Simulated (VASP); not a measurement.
# SiHg3 (Pmm2) in VASP: single point with PBE

Aim: the single point of SiHg3 with PBE.

Program: VASP 6.6.1. These are calculated values, not measurements. Logs are shortened: lines on timing, memory, paths and dates and some standing lists are left out, and cuts for length are marked.

### Step 1. The cell of the first run

Symmetry: Pmm2, No. 25, orthorhombic system. Conventional cell: a = 3.172 Å, b = 5.238 Å, c = 4.939 Å, α = 90.00°, β = 90.00°, γ = 90.00°. Within 3.5 Å of Hg (site symmetry mm2) lie 4 Si at 2.67 to 3.21 Å and 8 Hg at 3.17 to 3.23 Å. Within 3.5 Å of Hg (site symmetry mm2) lie 8 Hg at 2.67 to 3.23 Å and 4 Si at 3.19 Å. Within 3.5 Å of Hg (site symmetry mm2) lie 10 Hg at 2.67 to 3.21 Å and 2 Si at 2.90 Å. Within 3.5 Å of Si (site symmetry mm2) lie 10 Hg at 2.67 to 3.21 Å and 2 Si at 3.17 Å.

### Step 2. Single point, PBE (Mg replaced by Hg, lengths x 0.970, strained)

The input, INCAR:

```
SYSTEM = SiHg3
PREC = Accurate
ENCUT = 500
EDIFF = 1E-6
ISMEAR = 0
SIGMA = 0.1
LREAL = .False.
LASPH = .True.
NELM = 120
ALGO = Normal
ISIF = 2
LWAVE = .False.
LCHARG = .False.
GGA = PE
NBANDS = 28
GGA_COMPAT = .False.
```

The input, KPOINTS:

```
Automatic mesh
0
Gamma
  6 4 4
  0 0 0
```

The input, POSCAR:

```
SiHg3
1.0
    3.1718687901      0.0000000000      0.0000000000
    0.0000000000      5.2377477163      0.0000000000
    0.0000000000      0.0000000000      4.9391810832
Hg Si
3 1
Direct
    0.0000000000      0.0000000000      0.6918693736
    0.0000000000      0.5000000000      0.3088911216
    0.5000000000      0.5000000000      0.8729277048
    0.5000000000      0.0000000000      0.1263117999
```

Potentials or basis: VASP PAW PBE potentials, release 64 (Hg, Si).

Launch:

```console
> cat potpaw_PBE.64/Hg/POTCAR potpaw_PBE.64/Si/POTCAR > POTCAR
> mpirun -np 1 vasp_std > vasp.out
```

OUTCAR:

```text
SYSTEM = SiHg3
   PREC = Accurate
   ENCUT = 500
   EDIFF = 1E-6
   ISMEAR = 0
   LREAL = .False.
   LASPH = .True.
   NELM = 120
   ISIF = 2
   GGA = PE

 ion  position               nearest neighbor table
   1  0.000  0.000  0.692-   4 2.67   4 2.67   3 3.19   3 3.19   3 3.19   3 3.19   4 3.21   4 3.21
                             2 3.23   2 3.23
   2  0.000  0.500  0.309-   3 2.67   3 2.67   4 3.19   4 3.19   4 3.19   4 3.19   3 3.21   3 3.21
                             1 3.23   1 3.23
   3  0.500  0.500  0.873-   2 2.67   2 2.67   4 2.90   4 2.90   1 3.19   1 3.19   1 3.19   1 3.19
                             2 3.21   2 3.21
   4  0.500  0.000  0.126-   1 2.67   1 2.67   3 2.90   3 2.90   2 3.19   2 3.19   2 3.19   2 3.19
                             1 3.21   1 3.21

  LATTYP: Found a simple orthorhombic cell.
 ALAT       =     3.1718687901
 B/A-ratio  =     1.5571832916
 C/A-ratio  =     1.6513128578

  Lattice vectors:

 A1 = (  -3.1718687901,   0.0000000000,   0.0000000000)
 A2 = (   0.0000000000,   0.0000000000,   4.9391810832)
 A3 = (   0.0000000000,   5.2377477163,   0.0000000000)

Analysis of symmetry for initial positions (statically):
=====================================================================
 Subroutine PRICEL returns:
 Original cell was already a primitive cell.

 Routine SETGRP: Setting up the symmetry group for a
 simple orthorhombic supercell.

 Subroutine GETGRP returns: Found  4 space group operations
 (whereof  4 operations were pure point group operations)
 out of a pool of  8 trial point group operations.

The static configuration has the point symmetry C_2v.

Analysis of symmetry for dynamics (positions and initial velocities):
=====================================================================
 Subroutine PRICEL returns:
 Original cell was already a primitive cell.

 Routine SETGRP: Setting up the symmetry group for a
 simple orthorhombic supercell.

 Subroutine GETGRP returns: Found  4 space group operations
 (whereof  4 operations were pure point group operations)
 out of a pool of  8 trial point group operations.

The dynamic configuration has the point symmetry C_2v.

 Subroutine INISYM returns: Found  4 space group operations
 (whereof  4 operations are pure point group operations),
 and found     1 'primitive' translations

----------------------------------------------------------------------------------------

                                     Primitive cell

[... 82 lines left out ...]
   NGX,Y,Z   is equivalent  to a cutoff of  12.58, 12.70, 12.12 a.u.
   NGXF,Y,Z  is equivalent  to a cutoff of  25.16, 25.39, 24.23 a.u.
 SYSTEM =  SiHg3
   PREC   = accura    normal or accurate (medium, high low for compatibility)
   ISTART =      0    job   : 0-new  1-cont  2-samecut
   ICHARG =      2    charge: 1-file 2-atom 10-const
   ISPIN  =      1    spin polarized calculation?
   LNONCOLLINEAR =      F non collinear calculations
   LSORBIT =      F    spin-orbit coupling
   LASPH  =      T    aspherical Exc in radial PAW
   ENCUT  =  500.0 eV  36.75 Ry    6.06 a.u.   5.78  9.55  9.01*2*pi/ulx,y,z
   NELM   =    120;   NELMIN=  2; NELMDL= -5     # of ELM steps
   EDIFF  = 0.1E-05   stopping-criterion for ELM
   LREAL  =      F    real-space projection
[... 7 lines left out ...]
   TEBEG  =    0.0;   TEEND  =   0.0 temperature during run
   PSTRESS=    0.0 pullay stress
   NELECT =      40.0000    total number of electrons
   NUPDOWN=      -1.0000    fix difference up-down
   EMIN   =  10.00;   EMAX   =-10.00  energy-range for DOS
   EFERMI =   0.00;   METHOD = LEGACY
   ISMEAR =     0;   SIGMA  =   0.10  broadening in eV -4-tet -1-fermi 0-gaus
   EFERMI_NEDOS =   21; number of points for ismear=-14 and -15
   IALGO  =     38    algorithm
   IMIX   =      4    mixing-type and parameters
     AMIX     =   0.40;   BMIX     =  1.00
     AMIX_MAG =   1.60;   BMIX_MAG =  1.00
  volume/ion in A,a.u.               =      20.51       138.44
  Fermi-wavevector in a.u.,A,eV,Ry     =   1.288417  2.434756 22.585935  1.660019
  Thomas-Fermi vector in A             =   2.420372
   LORBIT       =      0    0 simple, 1 ext, 2 COOP (PROOUT), +10 PAW based schemes
   GGA     = PE    functional components
   LHFCALC =     F    Hartree Fock is set to
   AEXX    =    0.0000 exact exchange contribution
   IVDW    =     0    specifies the selected vdW correction
   LEPSILON=     F    determine dielectric tensor
   LRPA    =     F    only Hartree local field effects (RPA)
 non-spin polarized calculation
 Gauss-broadening in eV      SIGMA  =   0.10
  energy-cutoff  :      500.00
  volume of cell :       82.06
 maximum number of plane-waves:      2104
 NGX is ok and might be reduce to    24

 number of electron      39.9999999 magnetization

 Free energy of the ion-electron system (eV)
  ---------------------------------------------------
  ext. energy  EPLUGINS =         0.00000000
  ---------------------------------------------------
  free energy    TOTEN  =        -3.60941808 eV

  energy without entropy =       -3.59974241  energy(sigma->0) =       -3.60458024

 E-fermi :   4.8397     XC(G=0): -11.1614

 val. band max:        4.8065511744   @ k =   0.5000   0.0000   0.2500
 cond. band min:       4.9281307317   @ k =   0.3333   0.5000   0.2500
 fundamental gap:      0.1215795573
 Fermi energy:         4.8396810580

 k-point     1 :       0.0000    0.0000    0.0000
  band No.  band energies     occupation
      1      -6.5553      2.00000
      2      -4.6769      2.00000
      3      -4.3033      2.00000
      4      -3.7840      2.00000
      5      -3.7509      2.00000
      6      -3.5777      2.00000
[... 733 lines left out ...]
     27      12.0485      0.00000
     28      12.6175      0.00000

 [... further k-points ...]
[... 5 lines left out ...]
  --------------------------------------------------------------------------------------
  -------------------------------------------------------------------------------------
  Total        5.1548213      5.9328385      7.2202268      0.0000000      0.0000000      0.0000000
  in kB      100.6489986    115.8399521    140.9764863      0.0000000      0.0000000      0.0000000
  external PRESSURE =     119.1551457 kB  Pullay stress =       0.0000000 kB

 VOLUME and BASIS-vectors are now :
 -----------------------------------------------------------------------------
  energy-cutoff  :      500.00
  volume of cell :       82.06
      direct lattice vectors                 reciprocal lattice vectors
     3.171868790  0.000000000  0.000000000     0.315271553  0.000000000  0.000000000
     0.000000000  5.237747716  0.000000000     0.000000000  0.190921758  0.000000000
     0.000000000  0.000000000  4.939181083     0.000000000  0.000000000  0.202462713

 POSITION                                       TOTAL-FORCE (eV/Angst)
 -----------------------------------------------------------------------------------
      0.00000      0.00000      3.41727         0.000000      0.000000     -1.082434
      0.00000      2.61887      1.52567         0.000000      0.000000      2.579372
      1.58593      2.61887      4.31155         0.000000      0.000000     -2.363648
      1.58593      0.00000      0.62388         0.000000      0.000000      0.866710
 -----------------------------------------------------------------------------------
    total drift:                                0.000000     -0.000000     -0.000371

  FREE ENERGIE OF THE ION-ELECTRON SYSTEM (eV)
  ---------------------------------------------------
  free  energy   TOTEN  =        -3.6094180759 eV

  energy  without entropy=       -3.5997424125  energy(sigma->0) =       -3.60458024
```

OSZICAR:

```text
N       E                     dE             d eps       ncg     rms          rms(c)
DAV:   1     0.299954532565E+03    0.29995E+03   -0.19632E+04  2016   0.133E+03
DAV:   2     0.558958555010E+01   -0.29436E+03   -0.28325E+03  2132   0.351E+02
DAV:   3    -0.417034051870E+01   -0.97599E+01   -0.96914E+01  2368   0.670E+01
DAV:   4    -0.421133044518E+01   -0.40990E-01   -0.40966E-01  2204   0.404E+00
DAV:   5    -0.421156786996E+01   -0.23742E-03   -0.23742E-03  2260   0.328E-01    0.115E+01
DAV:   6    -0.362613510821E+01    0.58543E+00   -0.21495E+00  2292   0.111E+01    0.881E+00
DAV:   7    -0.361527988845E+01    0.10855E-01   -0.14313E-01  2252   0.226E+00    0.422E+00
DAV:   8    -0.360955730911E+01    0.57226E-02   -0.10589E-02  2108   0.774E-01    0.128E-01
DAV:   9    -0.360936386503E+01    0.19344E-03   -0.14442E-03  2208   0.269E-01    0.721E-02
DAV:  10    -0.360940461569E+01   -0.40751E-04   -0.99621E-05  2180   0.673E-02    0.364E-02
DAV:  11    -0.360941680298E+01   -0.12187E-04   -0.19612E-05  2220   0.337E-02    0.745E-03
DAV:  12    -0.360941804917E+01   -0.12462E-05   -0.17012E-06  1632   0.932E-03    0.254E-03
DAV:  13    -0.360941807592E+01   -0.26747E-07   -0.16436E-07  1140   0.264E-03
   1 F= -.36094181E+01 E0= -.36045802E+01  d E =-.967566E-02
```

stdout:

```text
POSCAR found type information on POSCAR HgSi
 POSCAR found :  2 types and       4 ions
 scaLAPACK will be used
 LDA part: xc-table for (Slater+PW92), standard interpolation
 POSCAR, INCAR and KPOINTS ok, starting setup
 FFT: planning ... GRIDC
 FFT: planning ... GRID_SOFT
 FFT: planning ... GRID
 WAVECAR not read
 entering main loop
```

It used 45 s of CPU time on 1 thread of Intel(R) Xeon(R) Processor (Emerald Rapids), on a shared host.

What came out:

```
Free energy            : -3.6094 eV
Pressure               : 11.9 GPa
Largest force          : 2.579 eV/Å
Band gap on the k mesh : zero (bands 20 and 21 overlap by 5.01 eV)
```

Forces in eV/Å, atoms in the order of the input:
```
Hg   0.000  0.000 -1.082
Hg   0.000  0.000  2.579
Hg   0.000  0.000 -2.364
Si   0.000  0.000  0.867
```

Stress tensor (GPa, compression positive):
```
10.06  0.00  0.00
 0.00 11.58  0.00
 0.00  0.00 14.10
```

Caveat: the cell differs from its parent crystal (Mg replaced by Hg, lengths x 0.970, strained); the cell stands under pressure; spin-orbit coupling is left out, which moves the levels of the heavy elements; forces of over 1 eV/Å act on the atoms, so gaps and moduli don't describe the material at rest.

The gap in the log of VASP goes by the Fermi energy; the results here count the filled bands.